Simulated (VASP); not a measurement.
# YN (Fm-3m) in VASP: further runs

Runs on YN. Level: PBE. Tasks: single point.

Program: VASP 6.6.1. These are calculated values, not measurements. Logs are shortened: lines on timing, memory, paths and dates and some standing lists are left out, and cuts for length are marked.

## 1. The cell of the first run

The structure is cubic, space group Fm-3m (No. 225). The conventional cell has a = 4.701 Å, b = 4.701 Å, c = 4.701 Å, α = 90.00°, β = 90.00°, γ = 90.00°. Within 3.1 Å of Y (site symmetry m-3m) lie 6 N at 2.35 Å. Within 3.1 Å of N (site symmetry m-3m) lie 6 Y at 2.35 Å.

## 2. Single point, PBE (12.99 Å³/atom)

INCAR

```
SYSTEM = YN
PREC = Accurate ; ENCUT = 600
EDIFF = 1E-6 ; ISMEAR = 0
SIGMA = 0.01 ; LREAL = .FALSE.
LASPH = .TRUE. ; NELM = 120
ALGO = Normal ; ISIF = 2
LWAVE = .FALSE. ; LCHARG = .TRUE.
GGA = PE ; LELF = .TRUE.
LVHAR = .TRUE. ; NBANDS = 15
GGA_COMPAT = .FALSE.
```

KPOINTS

```
Automatic mesh
0
G
  12 12 12
  0 0 0
```

POSCAR

```
YN
1.0
    0.0000000000      2.3506049762      2.3506049762
    2.3506049762      0.0000000000      2.3506049762
    2.3506049762      2.3506049762      0.0000000000
Y N
1 1
Direct
    0.0000000000      0.0000000000      0.0000000000
    0.5000000000      0.5000000000      0.5000000000
```

Potentials or basis: VASP PAW PBE potentials, release 64 (Y_sv, N).

On the command line:

```bash
> cat potpaw_PBE.64/Y_sv/POTCAR potpaw_PBE.64/N/POTCAR > POTCAR
> mpirun -np 1 vasp_std > vasp.out
```

OUTCAR:

```text
SYSTEM = YN
   PREC = Accurate
   ENCUT = 600
   EDIFF = 1E-6
   ISMEAR = 0
   LREAL = .FALSE.
   LASPH = .TRUE.
   NELM = 120
   ISIF = 2
   GGA = PE

 ion  position               nearest neighbor table
   1  0.000  0.000  0.000-   2 2.35   2 2.35   2 2.35   2 2.35   2 2.35   2 2.35
   2  0.500  0.500  0.500-   1 2.35   1 2.35   1 2.35   1 2.35   1 2.35   1 2.35

  LATTYP: Found a face centered cubic cell.
 ALAT       =     4.7012099524

  Lattice vectors:

 A1 = (   0.0000000000,   2.3506049762,   2.3506049762)
 A2 = (   2.3506049762,   0.0000000000,   2.3506049762)
 A3 = (   2.3506049762,   2.3506049762,   0.0000000000)

Analysis of symmetry for initial positions (statically):
=====================================================================
 Subroutine PRICEL returns:
 Original cell was already a primitive cell.

 Routine SETGRP: Setting up the symmetry group for a
 face centered cubic supercell.

 Subroutine GETGRP returns: Found 48 space group operations
 (whereof 48 operations were pure point group operations)
 out of a pool of 48 trial point group operations.

The static configuration has the point symmetry O_h .

Analysis of symmetry for dynamics (positions and initial velocities):
=====================================================================
 Subroutine PRICEL returns:
 Original cell was already a primitive cell.

 Routine SETGRP: Setting up the symmetry group for a
 face centered cubic supercell.

 Subroutine GETGRP returns: Found 48 space group operations
 (whereof 48 operations were pure point group operations)
 out of a pool of 48 trial point group operations.

The dynamic configuration has the point symmetry O_h .

 Subroutine INISYM returns: Found 48 space group operations
 (whereof 48 operations are pure point group operations),
 and found     1 'primitive' translations

----------------------------------------------------------------------------------------

                                     Primitive cell

  volume of cell :      25.9758

  direct lattice vectors                    reciprocal lattice vectors
     0.000000000  2.350604976  2.350604976    -0.212711198  0.212711198  0.212711198
     2.350604976  0.000000000  2.350604976     0.212711198 -0.212711198  0.212711198
     2.350604976  2.350604976  0.000000000     0.212711198  0.212711198 -0.212711198

  length of vectors
     3.324257437  3.324257437  3.324257437     0.368426602  0.368426602  0.368426602

  position of ions in fractional coordinates (direct lattice)
     0.000000000  0.000000000  0.000000000
     0.500000000  0.500000000  0.500000000

  ion indices of the primitive-cell ions
   primitive index   ion index
                 1           1
                 2           2

----------------------------------------------------------------------------------------

 KPOINTS: Automatic mesh

Automatic generation of k-mesh.
 Grid dimensions read from file:
 generate k-points for:   12   12   12

 Generating k-lattice:

  Cartesian coordinates                     Fractional coordinates (reciprocal lattice)
    -0.017725933  0.017725933  0.017725933     0.083333333  0.000000000  0.000000000
     0.017725933 -0.017725933  0.017725933     0.000000000  0.083333333  0.000000000
     0.017725933  0.017725933 -0.017725933     0.000000000  0.000000000  0.083333333

  Length of vectors
     0.030702217  0.030702217  0.030702217

  Shift w.r.t. Gamma in fractional coordinates (k-lattice)
     0.000000000  0.000000000  0.000000000

 Subroutine IBZKPT returns following result:
 ===========================================

 Found     72 irreducible k-points:

 Following reciprocal coordinates:
            Coordinates               Weight
  0.000000  0.000000  0.000000      1.000000
  0.083333  0.000000  0.000000      8.000000
  0.166667  0.000000  0.000000      8.000000
  0.250000  0.000000  0.000000      8.000000
  0.333333  0.000000  0.000000      8.000000
  0.416667  0.000000  0.000000      8.000000
[... 16 lines left out ...]
  0.500000  0.166667  0.000000     24.000000
 -0.416667  0.166667  0.000000     24.000000
 [... further k-points ...]
   k-points           NKPTS =     72   k-points in BZ     NKDIM =     72   number of bands    NBANDS=     15
   number of dos      NEDOS =    301   number of ions     NIONS =      2
   total plane-waves  NPLWV =  21952
   dimension x,y,z NGX =    28 NGY =   28 NGZ =   28
   dimension x,y,z NGXF=    56 NGYF=   56 NGZF=   56
   ions per type =               1   1
   NGX,Y,Z   is equivalent  to a cutoff of  14.00, 14.00, 14.00 a.u.
   NGXF,Y,Z  is equivalent  to a cutoff of  28.01, 28.01, 28.01 a.u.
 SYSTEM =  YN
   PREC   = accura    normal or accurate (medium, high low for compatibility)
   ISTART =      0    job   : 0-new  1-cont  2-samecut
   ICHARG =      2    charge: 1-file 2-atom 10-const
   ISPIN  =      1    spin polarized calculation?
   LNONCOLLINEAR =      F non collinear calculations
   LSORBIT =      F    spin-orbit coupling
   LASPH  =      T    aspherical Exc in radial PAW
   ENCUT  =  600.0 eV  44.10 Ry    6.64 a.u.   6.64  6.64  6.64*2*pi/ulx,y,z
   NELM   =    120;   NELMIN=  2; NELMDL= -5     # of ELM steps
   EDIFF  = 0.1E-05   stopping-criterion for ELM
   LREAL  =      F    real-space projection
   EDIFFG = 0.1E-04   stopping-criterion for IOM
   NSW    =      0    number of steps for IOM
   IBRION =     -1    ionic relax: 0-MD 1-quasi-New 2-CG
   NFREE  =      0    steps in history (QN), initial steepest desc. (CG)
   ISIF   =      2    stress and relaxation
   ISYM   =      2    0-nonsym 1-usesym 2-fastsym
   POTIM  = 0.5000    time-step for ionic-motion
   TEBEG  =    0.0;   TEEND  =   0.0 temperature during run
   PSTRESS=    0.0 pullay stress
   NELECT =      16.0000    total number of electrons
   NUPDOWN=      -1.0000    fix difference up-down
   EMIN   =  10.00;   EMAX   =-10.00  energy-range for DOS
   EFERMI =   0.00;   METHOD = LEGACY
   ISMEAR =     0;   SIGMA  =   0.01  broadening in eV -4-tet -1-fermi 0-gaus
   EFERMI_NEDOS =   21; number of points for ismear=-14 and -15
   IALGO  =     38    algorithm
   IMIX   =      4    mixing-type and parameters
     AMIX     =   0.40;   BMIX     =  1.00
     AMIX_MAG =   1.60;   BMIX_MAG =  1.00
  volume/ion in A,a.u.               =      12.99        87.65
  Fermi-wavevector in a.u.,A,eV,Ry     =   1.392917  2.632231 26.398258  1.940217
  Thomas-Fermi vector in A             =   2.516613
   LORBIT       =      0    0 simple, 1 ext, 2 COOP (PROOUT), +10 PAW based schemes
   GGA     = PE    functional components
   LHFCALC =     F    Hartree Fock is set to
   AEXX    =    0.0000 exact exchange contribution
   IVDW    =     0    specifies the selected vdW correction
   LEPSILON=     F    determine dielectric tensor
   LRPA    =     F    only Hartree local field effects (RPA)
 non-spin polarized calculation
 Gauss-broadening in eV      SIGMA  =   0.01
  energy-cutoff  :      600.00
  volume of cell :       25.98
 maximum number of plane-waves:       893
   NGX = 13   NGY = 13   NGZ = 13

 number of electron      16.0000000 magnetization

 Free energy of the ion-electron system (eV)
  ---------------------------------------------------
  ext. energy  EPLUGINS =         0.00000000
  ---------------------------------------------------
  free energy    TOTEN  =       -17.97055853 eV

  energy without entropy =      -17.97055821  energy(sigma->0) =      -17.97055837

 E-fermi :   4.8626     XC(G=0): -11.8287

 val. band max:        4.8423128910   @ k =   0.5000   0.5000   0.0000
 cond. band min:       4.8828233344   @ k =   0.0000   0.0000   0.0000
 fundamental gap:      0.0405104434
 Fermi energy:         4.8625682094

 k-point     1 :       0.0000    0.0000    0.0000
  band No.  band energies     occupation
      1     -35.4617      2.00000
      2     -14.9761      2.00000
      3     -14.9761      2.00000
      4     -14.9761      2.00000
      5      -8.3245      2.00000
      6       4.8828      0.00418
      7       4.8828      0.00418
      8       4.8828      0.00418
      9       8.1974      0.00000
     10       8.1974      0.00000
     11       8.1974      0.00000
     12      10.1866      0.00000
     13      10.4859      0.00000
     14      10.4859      0.00000
     15      16.0907      0.00000

 k-point     2 :       0.0833    0.0000    0.0000
  band No.  band energies     occupation
      1     -35.4485      2.00000
      2     -15.1183      2.00000
      3     -14.9839      2.00000
      4     -14.9839      2.00000
      5      -8.1499      2.00000
      6       4.4156      2.00000
      7       4.5957      2.00000
      8       4.5957      2.00000
      9       8.2680      0.00000
     10       8.3949      0.00000
     11       8.3949      0.00000
     12      10.5902      0.00000
     13      10.9080      0.00000
     14      10.9080      0.00000
     15      16.6205      0.00000

 k-point     3 :       0.1667    0.0000    0.0000
  band No.  band energies     occupation
      1     -35.4122      2.00000
      2     -15.4778      2.00000
      3     -15.0051      2.00000
      4     -15.0051      2.00000
      5      -7.6974      2.00000
      6       3.3976      2.00000
      7       3.9637      2.00000
      8       3.9637      2.00000
      9       8.4490      0.00000
     10       8.9315      0.00000
     11       8.9315      0.00000
     12      11.5474      0.00000
     13      11.9691      0.00000
     14      11.9691      0.00000
     15      17.9956      0.00000
[... 343 lines left out ...]
 k-point    23 :       0.5000    0.1667    0.0000
  band No.  band energies     occupation
      1     -35.2442      2.00000
      2     -16.4703      2.00000
      3     -15.3220      2.00000
      4     -15.1847      2.00000
      5      -6.5094      2.00000
      6       1.2573      2.00000
      7       2.6884      2.00000
      8       2.7986      2.00000
      9       9.0841      0.00000
     10      11.6022      0.00000
     11      12.3267      0.00000
     12      14.0226      0.00000
     13      15.3456      0.00000
     14      16.4908      0.00000
     15      19.2727      0.00000

 k-point    24 :      -0.4167    0.1667    0.0000
  band No.  band energies     occupation
      1     -35.2407      2.00000
      2     -16.4921      2.00000
      3     -15.3757      2.00000
      4     -15.1456      2.00000
      5      -6.4126      2.00000
      6       1.0920      2.00000
      7       2.5501      2.00000
      8       2.8148      2.00000
      9      10.2518      0.00000
     10      10.7792      0.00000
     11      11.7818      0.00000
     12      14.1020      0.00000
     13      16.2798      0.00000
     14      16.3885      0.00000
     15      19.2045      0.00000

 [... further k-points ...]

------------------------ aborting loop because EDIFF is reached ----------------------------------------

  FORCE on cell =-STRESS in cart. coord.  units (eV):
  Direction    XX          YY          ZZ          XY          YZ          ZX
  --------------------------------------------------------------------------------------
  -------------------------------------------------------------------------------------
  Total        4.2455335      4.2455335      4.2455335      0.0000000      0.0000000     -0.0000000
  in kB      261.8628578    261.8628578    261.8628578      0.0000000      0.0000000     -0.0000000
  external PRESSURE =     261.8628578 kB  Pullay stress =       0.0000000 kB

 VOLUME and BASIS-vectors are now :
 -----------------------------------------------------------------------------
  energy-cutoff  :      600.00
  volume of cell :       25.98
      direct lattice vectors                 reciprocal lattice vectors
     0.000000000  2.350604976  2.350604976    -0.212711198  0.212711198  0.212711198
     2.350604976  0.000000000  2.350604976     0.212711198 -0.212711198  0.212711198
     2.350604976  2.350604976  0.000000000     0.212711198  0.212711198 -0.212711198

 POSITION                                       TOTAL-FORCE (eV/Angst)
 -----------------------------------------------------------------------------------
      0.00000      0.00000      0.00000         0.000000      0.000000      0.000000
      2.35060      2.35060      2.35060         0.000000      0.000000     -0.000000
 -----------------------------------------------------------------------------------
    total drift:                                0.000000      0.000000      0.000000

  FREE ENERGIE OF THE ION-ELECTRON SYSTEM (eV)
  ---------------------------------------------------
  free  energy   TOTEN  =       -17.9705585300 eV

  energy  without entropy=      -17.9705582063  energy(sigma->0) =      -17.97055837
```

It took 17 s on 1 thread of Intel Xeon 6975P-C (Granite Rapids), shared host; peak memory 0.2 GiB.

What came out:

```yaml
Free_energy: -17.9706 eV
Pressure: 26.2 GPa
Band_gap_on_the_k_mesh: zero (bands 8 and 9 overlap by 0.04 eV)
```

Caveat: the cell stands under pressure; semilocal functionals underestimate gaps, and a narrow one can read as zero.

## 3. Single point, PBE (13.43 Å³/atom)

This run uses another cell than the first one, of 13.43 Å³/atom.

INCAR

```
SYSTEM = YN
PREC     = Accurate       ! precision mode
ENCUT    = 600            ! plane-wave cutoff, eV
EDIFF    = 1E-6           ! SCF threshold, eV
ISMEAR   = 0              ! smearing method
SIGMA    = 0.01           ! smearing width, eV
LREAL    = .FALSE.        ! projectors in reciprocal space
LASPH    = .TRUE.         ! aspherical terms in the spheres
NELM     = 120            ! most SCF steps
ALGO     = Normal         ! electronic algorithm
ISIF     = 2              ! what is computed and relaxed
LWAVE    = .FALSE.        ! write WAVECAR
LCHARG   = .FALSE.        ! write CHGCAR
GGA      = PE             ! functional
NBANDS   = 15             ! bands
GGA_COMPAT= .FALSE.
```

KPOINTS is that of step 2.

POSCAR

```
YN
1.0
    0.0000000000      2.3770184789      2.3770184789
    2.3770184789      0.0000000000      2.3770184789
    2.3770184789      2.3770184789      0.0000000000
Y N
1 1
Direct
    0.0000000000      0.0000000000      0.0000000000
    0.5000000000      0.5000000000      0.5000000000
```

Potentials or basis: VASP PAW PBE potentials, release 64 (Y_sv, N).

On the command line:

```bash
> cat potpaw_PBE.64/Y_sv/POTCAR potpaw_PBE.64/N/POTCAR > POTCAR
> mpirun -np 1 vasp_std > vasp.out
```

Run time: 18 s. Hardware: 1 thread of Intel Xeon 6975P-C (Granite Rapids), shared host; peak memory 0.2 GiB.

It converged, with:

```yaml
Free_energy: -18.0929 eV
Pressure: 18.0 GPa
Band_gap_on_the_k_mesh: 0.03 eV (least direct gap 0.34 eV)
```

Levels at points of the mesh, in eV from the valence-band top:
```csv
k point,band 5,band 6,band 7,band 8,band 9,band 10,band 11,band 12
"(0.00, 0.00, 0.00)",-13.13,0.00,0.00,0.00,3.26,3.26,3.26,4.96
"(0.50, 0.00, 0.00)",-10.96,-4.33,-2.48,-2.48,6.14,6.89,6.89,7.29
"(0.50, 0.50, 0.00)",-12.75,-1.30,-0.31,-0.31,0.03,7.40,8.13,8.62
```

Caveat: the cell stands under pressure; semilocal functionals underestimate gaps, and a narrow one can read as zero. A k mesh can miss the band edges.

## 4. Single point, PBE (13.87 Å³/atom)

This run uses another cell than the first one, of 13.87 Å³/atom.

INCAR

```
SYSTEM = YN
PREC = Accurate
ENCUT = 600
EDIFF = 1E-6
ISMEAR = 0
SIGMA = 0.01
LREAL = .False.
LASPH = .True.
NELM = 120
ALGO = Normal
ISIF = 2
LWAVE = .False.
LCHARG = .False.
GGA = PE
NBANDS = 15
GGA_COMPAT = .False.
```

KPOINTS

```
regular mesh
0
Gamma
  12 12 12
  0 0 0
```

POSCAR

```
YN
1.0
    0.0000000000      2.4028576606      2.4028576606
    2.4028576606      0.0000000000      2.4028576606
    2.4028576606      2.4028576606      0.0000000000
Y N
1 1
Direct
    0.0000000000      0.0000000000      0.0000000000
    0.5000000000      0.5000000000      0.5000000000
```

On the command line:

```bash
> cat potpaw_PBE.64/Y_sv/POTCAR potpaw_PBE.64/N/POTCAR > POTCAR
> mpirun -np 1 vasp_std > vasp.out
```

Wall time 17 s (1 thread of Intel Xeon 6975P-C (Granite Rapids), shared host); peak memory 0.2 GiB.

The run converged. Its results:

```yaml
Free_energy: -18.1732 eV
Pressure: 10.9 GPa
Band_gap_on_the_k_mesh: 0.10 eV (least direct gap 0.44 eV)
```

Levels at points of the mesh, in eV from the valence-band top:
| k point | band 5 | band 6 | band 7 | band 8 | band 9 | band 10 | band 11 | band 12 |
| --- | --- | --- | --- | --- | --- | --- | --- | --- |
| (0.00, 0.00, 0.00) | -13.05 | 0.00 | 0.00 | 0.00 | 3.22 | 3.22 | 3.22 | 4.64 |
| (0.50, 0.00, 0.00) | -11.04 | -4.23 | -2.39 | -2.39 | 5.97 | 6.69 | 6.69 | 7.07 |
| (0.50, 0.50, 0.00) | -12.64 | -1.39 | -0.34 | -0.34 | 0.10 | 7.19 | 7.77 | 8.34 |

Caveat: the cell stands under pressure; semilocal functionals underestimate gaps, and a narrow one can read as zero.

## 5. The runs side by side

| cell | gap on the mesh (eV) | pressure (GPa) |
| --- | --- | --- |
| a = 3.324 Å, angles 60.0°, 2 atoms | none | 26.2 |
| a = 3.362 Å, angles 60.0°, 2 atoms | 0.03 | 18.0 |
| a = 3.398 Å, angles 60.0°, 2 atoms | 0.10 | 10.9 |

Alike in all rows: task single point; level PBE; potentials or basis VASP PAW PBE potentials, release 64 (Y_sv, N); no spin polarisation; k mesh 12 × 12 × 12; cutoff (eV) 600; smearing gaussian 0.01 eV.

Caveats: the cell stands under pressure; semilocal functionals underestimate gaps, and a narrow one can read as zero.

Total energies depend on the potentials used, so only differences within one code and one set of settings carry meaning.

The gap in the log of VASP goes by the Fermi energy; the results here count the filled bands.